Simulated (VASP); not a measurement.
# YN (Fm-3m) in VASP: single point with LDA

Aim: the single point of YN with LDA.

All numbers are computed with VASP 6.6.1; they aren't measurements. Logs are shortened: lines on timing, memory, paths and dates and some standing lists are left out, and cuts for length are marked.

## Step 1: The cell of the first run

Symmetry: Fm-3m, No. 225, cubic system. The conventional cell has a = 4.877 Å, b = 4.877 Å, c = 4.877 Å, α = 90.00°, β = 90.00°, γ = 90.00°. Y (site symmetry m-3m) has 6 N at 2.44 Å within 3.2 Å. Within 3.2 Å of N (site symmetry m-3m) lie 6 Y at 2.44 Å.

## Step 2: Single point, LDA

Contents of INCAR:

```
SYSTEM = YN
ALGO = Normal
EDIFF = 1E-6
ENCUT = 600
GGA_COMPAT = .FALSE.
ISIF = 2
ISMEAR = 0
LASPH = .TRUE.
LCHARG = .FALSE.
LREAL = .FALSE.
LWAVE = .FALSE.
NBANDS = 15
NELM = 120
PREC = Accurate
SIGMA = 0.01
```

Contents of KPOINTS:

```
k-points
0
G
  6 6 6
  0 0 0
```

Contents of POSCAR:

```
YN
1.0
    0.0000000000      2.4385000000      2.4385000000
    2.4385000000      0.0000000000      2.4385000000
    2.4385000000      2.4385000000      0.0000000000
Y N
1 1
Direct
    0.0000000000      0.0000000000      0.0000000000
    0.5000000000      0.5000000000      0.5000000000
```

Potentials or basis: VASP PAW LDA potentials, release 64 (Y_sv, N).

Command:

```bash
$ cat potpaw_LDA.64/Y_sv/POTCAR potpaw_LDA.64/N/POTCAR > POTCAR
$ mpirun -np 1 vasp_std > vasp.out
```

OUTCAR:

```text
SYSTEM = YN
   EDIFF = 1E-6
   ENCUT = 600
   ISIF = 2
   ISMEAR = 0
   LASPH = .TRUE.
   LREAL = .FALSE.
   NELM = 120
   PREC = Accurate

 ion  position               nearest neighbor table
   1  0.000  0.000  0.000-   2 2.44   2 2.44   2 2.44   2 2.44   2 2.44   2 2.44
   2  0.500  0.500  0.500-   1 2.44   1 2.44   1 2.44   1 2.44   1 2.44   1 2.44

  LATTYP: Found a face centered cubic cell.
 ALAT       =     4.8770000000

  Lattice vectors:

 A1 = (   0.0000000000,   2.4385000000,   2.4385000000)
 A2 = (   2.4385000000,   0.0000000000,   2.4385000000)
 A3 = (   2.4385000000,   2.4385000000,   0.0000000000)

Analysis of symmetry for initial positions (statically):
=====================================================================
 Subroutine PRICEL returns:
 Original cell was already a primitive cell.

 Routine SETGRP: Setting up the symmetry group for a
 face centered cubic supercell.

 Subroutine GETGRP returns: Found 48 space group operations
 (whereof 48 operations were pure point group operations)
 out of a pool of 48 trial point group operations.

The static configuration has the point symmetry O_h .

Analysis of symmetry for dynamics (positions and initial velocities):
=====================================================================
 Subroutine PRICEL returns:
 Original cell was already a primitive cell.

 Routine SETGRP: Setting up the symmetry group for a
 face centered cubic supercell.

 Subroutine GETGRP returns: Found 48 space group operations
 (whereof 48 operations were pure point group operations)
 out of a pool of 48 trial point group operations.

The dynamic configuration has the point symmetry O_h .

 Subroutine INISYM returns: Found 48 space group operations
 (whereof 48 operations are pure point group operations),
 and found     1 'primitive' translations

----------------------------------------------------------------------------------------

                                     Primitive cell

  volume of cell :      29.0000

  direct lattice vectors                    reciprocal lattice vectors
     0.000000000  2.438500000  2.438500000    -0.205044084  0.205044084  0.205044084
     2.438500000  0.000000000  2.438500000     0.205044084 -0.205044084  0.205044084
     2.438500000  2.438500000  0.000000000     0.205044084  0.205044084 -0.205044084

  length of vectors
     3.448559772  3.448559772  3.448559772     0.355146772  0.355146772  0.355146772

  position of ions in fractional coordinates (direct lattice)
     0.000000000  0.000000000  0.000000000
     0.500000000  0.500000000  0.500000000

  ion indices of the primitive-cell ions
   primitive index   ion index
                 1           1
                 2           2

----------------------------------------------------------------------------------------

 KPOINTS: k-points

Automatic generation of k-mesh.
 Grid dimensions read from file:
 generate k-points for:    6    6    6

 Generating k-lattice:

  Cartesian coordinates                     Fractional coordinates (reciprocal lattice)
    -0.034174014  0.034174014  0.034174014     0.166666667  0.000000000  0.000000000
     0.034174014 -0.034174014  0.034174014     0.000000000  0.166666667  0.000000000
     0.034174014  0.034174014 -0.034174014     0.000000000  0.000000000  0.166666667

  Length of vectors
     0.059191129  0.059191129  0.059191129

  Shift w.r.t. Gamma in fractional coordinates (k-lattice)
     0.000000000  0.000000000  0.000000000

 Subroutine IBZKPT returns following result:
 ===========================================

 Found     16 irreducible k-points:

 Following reciprocal coordinates:
            Coordinates               Weight
  0.000000  0.000000  0.000000      1.000000
  0.166667  0.000000  0.000000      8.000000
  0.333333  0.000000  0.000000      8.000000
  0.500000  0.000000  0.000000      4.000000
  0.166667  0.166667  0.000000      6.000000
  0.333333  0.166667  0.000000     24.000000
[... 8 lines left out ...]
 -0.333333  0.333333  0.166667     24.000000
 -0.333333  0.500000  0.166667     12.000000
   k-points           NKPTS =     16   k-points in BZ     NKDIM =     16   number of bands    NBANDS=     15
   number of dos      NEDOS =    301   number of ions     NIONS =      2
   total plane-waves  NPLWV =  21952
   dimension x,y,z NGX =    28 NGY =   28 NGZ =   28
   dimension x,y,z NGXF=    56 NGYF=   56 NGZF=   56
   ions per type =               1   1
   NGX,Y,Z   is equivalent  to a cutoff of  13.50, 13.50, 13.50 a.u.
   NGXF,Y,Z  is equivalent  to a cutoff of  27.00, 27.00, 27.00 a.u.
 SYSTEM =  YN
   PREC   = accura    normal or accurate (medium, high low for compatibility)
   ISTART =      0    job   : 0-new  1-cont  2-samecut
   ICHARG =      2    charge: 1-file 2-atom 10-const
   ISPIN  =      1    spin polarized calculation?
   LNONCOLLINEAR =      F non collinear calculations
   LSORBIT =      F    spin-orbit coupling
   LASPH  =      T    aspherical Exc in radial PAW
   ENCUT  =  600.0 eV  44.10 Ry    6.64 a.u.   6.89  6.89  6.89*2*pi/ulx,y,z
   NELM   =    120;   NELMIN=  2; NELMDL= -5     # of ELM steps
   EDIFF  = 0.1E-05   stopping-criterion for ELM
   LREAL  =      F    real-space projection
   EDIFFG = 0.1E-04   stopping-criterion for IOM
   NSW    =      0    number of steps for IOM
   IBRION =     -1    ionic relax: 0-MD 1-quasi-New 2-CG
   NFREE  =      0    steps in history (QN), initial steepest desc. (CG)
   ISIF   =      2    stress and relaxation
   ISYM   =      2    0-nonsym 1-usesym 2-fastsym
   POTIM  = 0.5000    time-step for ionic-motion
   TEBEG  =    0.0;   TEEND  =   0.0 temperature during run
   PSTRESS=    0.0 pullay stress
   NELECT =      16.0000    total number of electrons
   NUPDOWN=      -1.0000    fix difference up-down
   EMIN   =  10.00;   EMAX   =-10.00  energy-range for DOS
   EFERMI =   0.00;   METHOD = LEGACY
   ISMEAR =     0;   SIGMA  =   0.01  broadening in eV -4-tet -1-fermi 0-gaus
   EFERMI_NEDOS =   21; number of points for ismear=-14 and -15
   IALGO  =     38    algorithm
   IMIX   =      4    mixing-type and parameters
     AMIX     =   0.40;   BMIX     =  1.00
     AMIX_MAG =   1.60;   BMIX_MAG =  1.00
  volume/ion in A,a.u.               =      14.50        97.85
  Fermi-wavevector in a.u.,A,eV,Ry     =   1.342710  2.537353 24.529520  1.802869
  Thomas-Fermi vector in A             =   2.470842
   LORBIT       =      0    0 simple, 1 ext, 2 COOP (PROOUT), +10 PAW based schemes
   GGA     = CA    functional components
   LHFCALC =     F    Hartree Fock is set to
   AEXX    =    0.0000 exact exchange contribution
   IVDW    =     0    specifies the selected vdW correction
   LEPSILON=     F    determine dielectric tensor
   LRPA    =     F    only Hartree local field effects (RPA)
 non-spin polarized calculation
 Gauss-broadening in eV      SIGMA  =   0.01
  energy-cutoff  :      600.00
  volume of cell :       29.00
 maximum number of plane-waves:       982
   NGX = 13   NGY = 13   NGZ = 13

 number of electron      16.0000001 magnetization

 Free energy of the ion-electron system (eV)
  ---------------------------------------------------
  ext. energy  EPLUGINS =         0.00000000
  ---------------------------------------------------
  free energy    TOTEN  =       -19.85949004 eV

  energy without entropy =      -19.85948997  energy(sigma->0) =      -19.85949001

 E-fermi :   4.0238     XC(G=0): -11.6212

 val. band max:        3.9961061163   @ k =   0.0000   0.0000   0.0000
 cond. band min:       4.0515485044   @ k =   0.5000   0.5000   0.0000
 fundamental gap:      0.0554423881
 Fermi energy:         4.0238271455

 k-point     1 :       0.0000    0.0000    0.0000
  band No.  band energies     occupation
      1     -36.5371      2.00000
      2     -16.2981      2.00000
      3     -16.2981      2.00000
      4     -16.2981      2.00000
      5      -8.7213      2.00000
      6       3.9961      1.99991
      7       3.9961      1.99991
      8       3.9961      1.99991
      9       7.0360      0.00000
     10       7.0360      0.00000
     11       7.0360      0.00000
     12       8.1949      0.00000
     13       9.0783      0.00000
     14       9.0783      0.00000
     15      14.7471      0.00000

 k-point     2 :       0.1667    0.0000    0.0000
  band No.  band energies     occupation
      1     -36.5054      2.00000
      2     -16.6307      2.00000
      3     -16.3205      2.00000
      4     -16.3205      2.00000
      5      -8.2458      2.00000
      6       2.5584      2.00000
      7       3.1842      2.00000
      8       3.1842      2.00000
      9       7.2513      0.00000
     10       7.6907      0.00000
     11       7.6907      0.00000
     12       9.5514      0.00000
     13      10.3692      0.00000
     14      10.3692      0.00000
     15      16.4094      0.00000

 k-point     3 :       0.3333    0.0000    0.0000
  band No.  band energies     occupation
      1     -36.4412      2.00000
      2     -17.2163      2.00000
      3     -16.3648      2.00000
      4     -16.3648      2.00000
      5      -7.3236      2.00000
      6       0.6434      2.00000
      7       2.1117      2.00000
      8       2.1117      2.00000
      9       8.2030      0.00000
     10       9.2430      0.00000
     11       9.2430      0.00000
     12      11.2218      0.00000
     13      12.7531      0.00000
     14      12.7531      0.00000
     15      17.9393      0.00000
[... 199 lines left out ...]
 k-point    15 :      -0.3333    0.3333    0.1667
  band No.  band energies     occupation
      1     -36.3780      2.00000
      2     -17.1458      2.00000
      3     -16.7966      2.00000
      4     -16.5642      2.00000
      5      -7.5321      2.00000
      6       1.2272      2.00000
      7       2.2930      2.00000
      8       2.3090      2.00000
      9       8.1305      0.00000
     10       8.3309      0.00000
     11      11.3075      0.00000
     12      11.8062      0.00000
     13      13.2683      0.00000
     14      15.9696      0.00000
     15      16.3086      0.00000

 k-point    16 :      -0.3333    0.5000    0.1667
  band No.  band energies     occupation
      1     -36.3678      2.00000
      2     -17.0620      2.00000
      3     -16.7859      2.00000
      4     -16.7092      2.00000
      5      -7.8794      2.00000
      6       2.2036      2.00000
      7       2.4353      2.00000
      8       2.6266      2.00000
      9       6.3245      0.00000
     10       9.6229      0.00000
     11      11.3063      0.00000
     12      11.9331      0.00000
     13      12.5906      0.00000
     14      15.6988      0.00000
     15      16.0741      0.00000

------------------------ aborting loop because EDIFF is reached ----------------------------------------

  FORCE on cell =-STRESS in cart. coord.  units (eV):
  Direction    XX          YY          ZZ          XY          YZ          ZX
  --------------------------------------------------------------------------------------
  -------------------------------------------------------------------------------------
  Total       -1.0205866     -1.0205866     -1.0205866     -0.0000000      0.0000000     -0.0000000
  in kB      -56.3848151    -56.3848151    -56.3848151     -0.0000000      0.0000000     -0.0000000
  external PRESSURE =     -56.3848151 kB  Pullay stress =       0.0000000 kB

 VOLUME and BASIS-vectors are now :
 -----------------------------------------------------------------------------
  energy-cutoff  :      600.00
  volume of cell :       29.00
      direct lattice vectors                 reciprocal lattice vectors
     0.000000000  2.438500000  2.438500000    -0.205044084  0.205044084  0.205044084
     2.438500000  0.000000000  2.438500000     0.205044084 -0.205044084  0.205044084
     2.438500000  2.438500000  0.000000000     0.205044084  0.205044084 -0.205044084

 POSITION                                       TOTAL-FORCE (eV/Angst)
 -----------------------------------------------------------------------------------
      0.00000      0.00000      0.00000         0.000000      0.000000      0.000000
      2.43850      2.43850      2.43850         0.000000      0.000000     -0.000000
 -----------------------------------------------------------------------------------
    total drift:                                0.000000      0.000000      0.000000

  FREE ENERGIE OF THE ION-ELECTRON SYSTEM (eV)
  ---------------------------------------------------
  free  energy   TOTEN  =       -19.8594900416 eV

  energy  without entropy=      -19.8594899695  energy(sigma->0) =      -19.85949001
```

It took 16 s on 1 thread of Intel Xeon 8259CL, shared host; peak memory 0.16 GiB.

What came out:

```
Free energy            : -19.8595 eV
Pressure               : -5.6 GPa
Band gap on the k mesh : 0.06 eV, indirect (least direct gap 0.44 eV)
```

A k mesh can miss the band edges.
